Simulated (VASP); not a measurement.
# Zr2TiS4 (P6/mmm) in VASP: relaxation of cell and atoms with PBE

Aim: the relaxation of cell and atoms of Zr2TiS4 with PBE.

All numbers are computed with VASP 6.6.1; they aren't measurements. Logs are shortened: lines on timing, memory, paths and dates and some standing lists are left out, and cuts for length are marked.

**1. The cell of the first run**

The structure is hexagonal, space group P6/mmm (No. 191). The conventional cell has a = 5.290 Å, b = 5.290 Å, c = 6.414 Å, α = 90.00°, β = 90.00°, γ = 120.00°. Within 4.0 Å of Zr (site symmetry -6m2) lie 3 Zr at 3.05 Å and 3 Ti at 3.05 Å and 8 S at 3.21 to 3.72 Å. Within 2.8 Å of Ti (site symmetry 6/mmm) lie 2 S at 2.12 Å. S (site symmetry -6m2) has 9 S at 3.05 to 3.24 Å and 2 Zr at 3.21 Å within 4.0 Å. Within 2.8 Å of S (site symmetry 6mm) lie 1 Ti at 2.12 Å and 1 S at 2.17 Å.

The cell was generated, and may not be a known phase.

**2. Relaxation of cell and atoms, PBE, collinear spin**

File INCAR:

```
PREC = Accurate
ENCUT = 500
EDIFF = 1E-7
ISMEAR = 0
SIGMA = 0.15
LREAL = False
LASPH = True
NELM = 200
ALGO = Normal
ISIF = 3
LWAVE = False
LCHARG = False
ISPIN = 2
MAGMOM = 0 0 1 0 0 0 0
LORBIT = 11
LMAXMIX = 4
GGA = PE
IBRION = 2
NSW = 36
EDIFFG = -0.08
GGA_COMPAT = False
NELMIN = 4
```

File KPOINTS:

```
Automatic mesh
0
Gamma
  3 3 2
```

File POSCAR:

```
Zr2TiS4
1.0
    5.2899444400      0.0000000000      0.0000000000
   -2.6449722200      4.5812262700      0.0000000000
    0.0000000000      0.0000000000      6.4143559000
Zr Ti S
2 1 4
Direct
    0.3333333300      0.6666666700      0.0000000000
    0.6666666700      0.3333333300      0.0000000000
    0.0000000000      0.0000000000      0.0000000000
    0.3333333300      0.6666666700      0.5000000000
    0.6666666700      0.3333333300      0.5000000000
    0.0000000000      0.0000000000      0.6692393400
    0.0000000000      0.0000000000      0.3307606600
```

Potentials or basis: VASP PAW PBE potentials, release 64 (Zr_sv, Ti_sv, S).

Command:

```
cat potpaw_PBE.64/Zr_sv/POTCAR potpaw_PBE.64/Ti_sv/POTCAR potpaw_PBE.64/S/POTCAR > POTCAR
mpirun -np 1 vasp_std > vasp.out
```

OUTCAR:

```text
PREC = Accurate
   ENCUT = 500
   EDIFF = 1E-7
   ISMEAR = 0
   LREAL = False
   LASPH = True
   NELM = 200
   ISIF = 3
   ISPIN = 2
   LORBIT = 11
   GGA = PE
   IBRION = 2
   NSW = 36
   EDIFFG = -0.08
   NELMIN = 4

 ion  position               nearest neighbor table
   1  0.333  0.667  0.000-   3 3.05   2 3.05   2 3.05   3 3.05   3 3.05   2 3.05   4 3.21   4 3.21

   2  0.667  0.333  0.000-   3 3.05   1 3.05   1 3.05   3 3.05   3 3.05   1 3.05   5 3.21   5 3.21

   3  0.000  0.000  0.000-   6 2.12   7 2.12   1 3.05   2 3.05   2 3.05   1 3.05   2 3.05   1 3.05

   4  0.333  0.667  0.500-   1 3.21   1 3.21
   5  0.667  0.333  0.500-   2 3.21   2 3.21
   6  0.000  0.000  0.669-   3 2.12   7 2.17
   7  0.000  0.000  0.331-   3 2.12   6 2.17

  LATTYP: Found a hexagonal cell.
 ALAT       =     5.2899444400
 C/A-ratio  =     1.2125563837

  Lattice vectors:

 A1 = (   5.2899444400,   0.0000000000,   0.0000000000)
 A2 = (  -2.6449722200,   4.5812262700,   0.0000000000)
 A3 = (   0.0000000000,   0.0000000000,   6.4143559000)

Analysis of symmetry for initial positions (statically):
=====================================================================
 Subroutine PRICEL returns:
 Original cell was already a primitive cell.

 Routine SETGRP: Setting up the symmetry group for a
 hexagonal supercell.

 Subroutine GETGRP returns: Found 24 space group operations
 (whereof 24 operations were pure point group operations)
 out of a pool of 24 trial point group operations.

The static configuration has the point symmetry D_6h.

Analysis of symmetry for dynamics (positions and initial velocities):
=====================================================================
 Subroutine PRICEL returns:
 Original cell was already a primitive cell.

 Routine SETGRP: Setting up the symmetry group for a
 hexagonal supercell.

 Subroutine GETGRP returns: Found 24 space group operations
 (whereof 24 operations were pure point group operations)
 out of a pool of 24 trial point group operations.

The dynamic configuration has the point symmetry D_6h.

Analysis of structural, dynamic, and magnetic symmetry:
=====================================================================
 Subroutine PRICEL returns:
 Original cell was already a primitive cell.

 Routine SETGRP: Setting up the symmetry group for a
 hexagonal supercell.

 Subroutine GETGRP returns: Found 24 space group operations
 (whereof 24 operations were pure point group operations)
 out of a pool of 24 trial point group operations.

The overall configuration has the point symmetry D_6h.

 Subroutine INISYM returns: Found 24 space group operations
 (whereof 24 operations are pure point group operations),
 and found     1 'primitive' translations

----------------------------------------------------------------------------------------

                                     Primitive cell

  volume of cell :     155.4483

  direct lattice vectors                    reciprocal lattice vectors
     5.289944440  0.000000000  0.000000000     0.189037902  0.109141084  0.000000000
    -2.644972220  4.581226270  0.000000000     0.000000000  0.218282167  0.000000000
     0.000000000  0.000000000  6.414355900     0.000000000  0.000000000  0.155900299

  length of vectors
     5.289944440  5.289944440  6.414355900     0.218282168  0.218282167  0.155900299

  position of ions in fractional coordinates (direct lattice)
     0.333333330  0.666666670  0.000000000
     0.666666670  0.333333330  0.000000000
     0.000000000  0.000000000  0.000000000
     0.333333330  0.666666670  0.500000000
     0.666666670  0.333333330  0.500000000
     0.000000000  0.000000000  0.669239340
     0.000000000  0.000000000  0.330760660

  ion indices of the primitive-cell ions
   primitive index   ion index
                 1           1
                 2           2
                 3           3
                 4           4
                 5           5
                 6           6
                 7           7

----------------------------------------------------------------------------------------

 KPOINTS: Automatic mesh

Automatic generation of k-mesh.
 Grid dimensions read from file:
 generate k-points for:    3    3    2

 Generating k-lattice:

  Cartesian coordinates                     Fractional coordinates (reciprocal lattice)
     0.063012634  0.036380361  0.000000000     0.333333333  0.000000000  0.000000000
     0.000000000  0.072760722  0.000000000     0.000000000  0.333333333  0.000000000
     0.000000000  0.000000000  0.077950149     0.000000000  0.000000000  0.500000000

  Length of vectors
     0.072760723  0.072760722  0.077950149

  Shift w.r.t. Gamma in fractional coordinates (k-lattice)
     0.000000000  0.000000000  0.000000000

 Subroutine IBZKPT returns following result:
 ===========================================

 Found      6 irreducible k-points:

 Following reciprocal coordinates:
            Coordinates               Weight
  0.000000  0.000000  0.000000      1.000000
  0.333333 -0.000000  0.000000      6.000000
  0.333333  0.333333  0.000000      2.000000
  0.000000  0.000000  0.500000      1.000000
  0.333333 -0.000000  0.500000      6.000000
  0.333333  0.333333  0.500000      2.000000
   k-points           NKPTS =      6   k-points in BZ     NKDIM =      6   number of bands    NBANDS=     37
   number of dos      NEDOS =    301   number of ions     NIONS =      7
   total plane-waves  NPLWV =  76800
   dimension x,y,z NGX =    40 NGY =   40 NGZ =   48
   dimension x,y,z NGXF=    80 NGYF=   80 NGZF=   96
   ions per type =               2   1   4
   NGX,Y,Z   is equivalent  to a cutoff of  12.57, 12.57, 12.44 a.u.
   NGXF,Y,Z  is equivalent  to a cutoff of  25.14, 25.14, 24.88 a.u.
 SYSTEM =  unknown system
   PREC   = accura    normal or accurate (medium, high low for compatibility)
   ISTART =      0    job   : 0-new  1-cont  2-samecut
   ICHARG =      2    charge: 1-file 2-atom 10-const
   ISPIN  =      2    spin polarized calculation?
   LNONCOLLINEAR =      F non collinear calculations
   LSORBIT =      F    spin-orbit coupling
   LASPH  =      T    aspherical Exc in radial PAW
   ENCUT  =  500.0 eV  36.75 Ry    6.06 a.u.   9.64  9.64 11.69*2*pi/ulx,y,z
   NELM   =    200;   NELMIN=  4; NELMDL= -5     # of ELM steps
   EDIFF  = 0.1E-06   stopping-criterion for ELM
   LREAL  =      F    real-space projection
   EDIFFG = -.8E-01   stopping-criterion for IOM
   NSW    =     36    number of steps for IOM
   IBRION =      2    ionic relax: 0-MD 1-quasi-New 2-CG
   NFREE  =      1    steps in history (QN), initial steepest desc. (CG)
   ISIF   =      3    stress and relaxation
   ISYM   =      2    0-nonsym 1-usesym 2-fastsym
   POTIM  = 0.5000    time-step for ionic-motion
   TEBEG  =    0.0;   TEEND  =   0.0 temperature during run
   PSTRESS=    0.0 pullay stress
   NELECT =      60.0000    total number of electrons
   NUPDOWN=      -1.0000    fix difference up-down
   EMIN   =  10.00;   EMAX   =-10.00  energy-range for DOS
   EFERMI =   0.00;   METHOD = LEGACY
   ISMEAR =     0;   SIGMA  =   0.15  broadening in eV -4-tet -1-fermi 0-gaus
   EFERMI_NEDOS =   21; number of points for ismear=-14 and -15
   IALGO  =     38    algorithm
   IMIX   =      4    mixing-type and parameters
     AMIX     =   0.40;   BMIX     =  1.00
     AMIX_MAG =   1.60;   BMIX_MAG =  1.00
  volume/ion in A,a.u.               =      22.21       149.86
  Fermi-wavevector in a.u.,A,eV,Ry     =   1.191964  2.252486 19.330873  1.420779
  Thomas-Fermi vector in A             =   2.328014
   LORBIT       =     11    0 simple, 1 ext, 2 COOP (PROOUT), +10 PAW based schemes
   GGA     = PE    functional components
   LHFCALC =     F    Hartree Fock is set to
   AEXX    =    0.0000 exact exchange contribution
   IVDW    =     0    specifies the selected vdW correction
   LEPSILON=     F    determine dielectric tensor
   LRPA    =     F    only Hartree local field effects (RPA)
 conjugate gradient relaxation of ions
 spin polarized calculation
 Gauss-broadening in eV      SIGMA  =   0.15
  energy-cutoff  :      500.00
  volume of cell :      155.45
 maximum number of plane-waves:      3995
 NGX is ok and might be reduce to    40

--------------------------------------- Ionic step        1  -------------------------------------------

 number of electron      60.0000003 magnetization       0.0085833

 number of electron      60.0000003 magnetization      -0.0002225

 Free energy of the ion-electron system (eV)
  ---------------------------------------------------
  ext. energy  EPLUGINS =         0.00000000
  ---------------------------------------------------
  free energy    TOTEN  =       -37.30603967 eV

  energy without entropy =      -37.24321058  energy(sigma->0) =      -37.27462512

------------------------ aborting loop because EDIFF is reached ----------------------------------------

  FORCE on cell =-STRESS in cart. coord.  units (eV):
  Direction    XX          YY          ZZ          XY          YZ          ZX
  --------------------------------------------------------------------------------------
  -------------------------------------------------------------------------------------
  Total        0.1146026      0.1146026     -4.9513852      0.0000000      0.0000000      0.0000000
  in kB        1.1811883      1.1811883    -51.0330337      0.0000000      0.0000000      0.0000000
  external PRESSURE =     -16.2235524 kB  Pullay stress =       0.0000000 kB
[... 153 lines left out ...]
  energy  without entropy=      -37.3021258921  energy(sigma->0) =      -37.33462015

--------------------------------------- Ionic step        5  -------------------------------------------

 number of electron      60.0000002 magnetization       0.0000008

 Free energy of the ion-electron system (eV)
  ---------------------------------------------------
  ext. energy  EPLUGINS =         0.00000000
  ---------------------------------------------------
  free energy    TOTEN  =       -37.37162206 eV

  energy without entropy =      -37.30693723  energy(sigma->0) =      -37.33927965

 E-fermi :   5.8566     XC(G=0): -10.0951

 val. band max:        5.7960701573   @ k =   0.0000   0.0000   0.0000
 cond. band min:       6.0354407250   @ k =   0.0000   0.0000   0.5000
 fundamental gap:      0.2393705677
 Fermi energy:         5.8566393903

 spin component 1

 k-point     1 :       0.0000    0.0000    0.0000
  band No.  band energies     occupation
      1     -50.4817      1.00000
      2     -43.6676      1.00000
      3     -43.5555      1.00000
      4     -26.9300      1.00000
      5     -26.8354      1.00000
      6     -26.8354      1.00000
[... 229 lines left out ...]
     36       7.7095      0.00000
     37       7.7095      0.00000
 Fermi energy:         5.8566393903

 spin component 2

 k-point     1 :       0.0000    0.0000    0.0000
  band No.  band energies     occupation
      1     -50.4817      1.00000
      2     -43.6676      1.00000
      3     -43.5555      1.00000
      4     -26.9300      1.00000
      5     -26.8354      1.00000
      6     -26.8354      1.00000
[... 263 lines left out ...]
  FREE ENERGIE OF THE ION-ELECTRON SYSTEM (eV)
  ---------------------------------------------------
  free  energy   TOTEN  =       -37.3716220647 eV

  energy  without entropy=      -37.3069372285  energy(sigma->0) =      -37.33927965

 reached required accuracy - stopping structural energy minimisation

 total charge

# of ion       s       p       d       tot
------------------------------------------
    1        2.204   5.929   1.565   9.698
    2        2.204   5.929   1.565   9.698
    3        2.271   6.183   2.181  10.634
    4        1.387   2.157   0.000   3.544
    5        1.387   2.157   0.000   3.544
    6        1.411   2.242   0.000   3.653
    7        1.411   2.242   0.000   3.653
--------------------------------------------------
tot         12.275  26.838   5.310  44.423

 magnetization (x)

# of ion       s       p       d       tot
------------------------------------------
    1        0.000   0.000  -0.000   0.000
    2        0.000   0.000  -0.000   0.000
    3       -0.000   0.000   0.000   0.000
    4        0.000   0.000   0.000   0.000
    5        0.000   0.000   0.000   0.000
    6       -0.000  -0.000   0.000  -0.000
    7       -0.000  -0.000   0.000  -0.000
--------------------------------------------------
tot          0.000   0.000   0.000   0.000
```

Wall time 8.4 min (1 thread of Oxide Virtual Turin-like, shared host); peak memory 0.32 GiB.

What came out:

```yaml
Free_energy: -37.3716 eV
Relaxed_volume: 21.93 Å³/atom
Relaxed_cell: a = 5.310 Å, b = 5.310 Å, c = 6.286 Å, α = 90.00°, β = 90.00°, γ = 120.00°
Space_group_after_relaxing_to_0.1_Å: P6/mmm (No. 191)
Energy_gained_by_relaxing: 9.4 meV/atom
Ionic_steps: 5
Pressure_after_relaxing: 0.2 GPa
Largest_force_after_relaxing: 0.048 eV/Å
Band_gap_on_the_k_mesh: zero (filled and empty bands overlap)
Net_moment: 0.00 μB per cell
Valence_electrons_inside_the_program's_atomic_spheres: Zr 9.70; Ti 10.63; S 3.54, 3.65 (each value once)
```

Forces on the atoms (eV/Å):
```
Zr   0.000  0.000  0.000
Zr   0.000  0.000  0.000
Ti   0.000  0.000  0.000
S    0.000  0.000  0.000
S    0.000  0.000  0.000
S    0.000  0.000 -0.048
S    0.000  0.000  0.048
```

Stress tensor (GPa, compression positive):
```
 0.35  0.00  0.00
 0.00  0.35  0.00
 0.00  0.00 -0.07
```

The path:
```tsv
step	energy change (eV)	largest force (eV/Å)	pressure (GPa)	volume (Å³)
1	0.0000	0.8435	-1.62	155.45
2	0.0113	1.4123	2.60	150.38
3	-0.0611	0.1244	0.25	152.95
4	-0.0611	0.1467	0.29	152.90
5	-0.0656	0.0480	0.21	153.52
```

Final structure:
```
CELL_PARAMETERS angstrom
5.31031 0.00000 0.00000
-2.65516 4.59887 0.00000
0.00000 0.00000 6.28649
ATOMIC_POSITIONS crystal
Zr 0.33333 0.66667 0.00000
Zr 0.66667 0.33333 0.00000
Ti 0.00000 0.00000 0.00000
S 0.33333 0.66667 0.50000
S 0.66667 0.33333 0.50000
S 0.00000 0.00000 0.67152
S 0.00000 0.00000 0.32848
```

Caveat: the k points lie up to 0.50 Å⁻¹ apart in the final cell; the relaxation stopped at a loose force limit of 0.08 eV/Å, so its end isn't a converged minimum.

The gap in the log of VASP goes by the Fermi energy; the results here count the filled bands.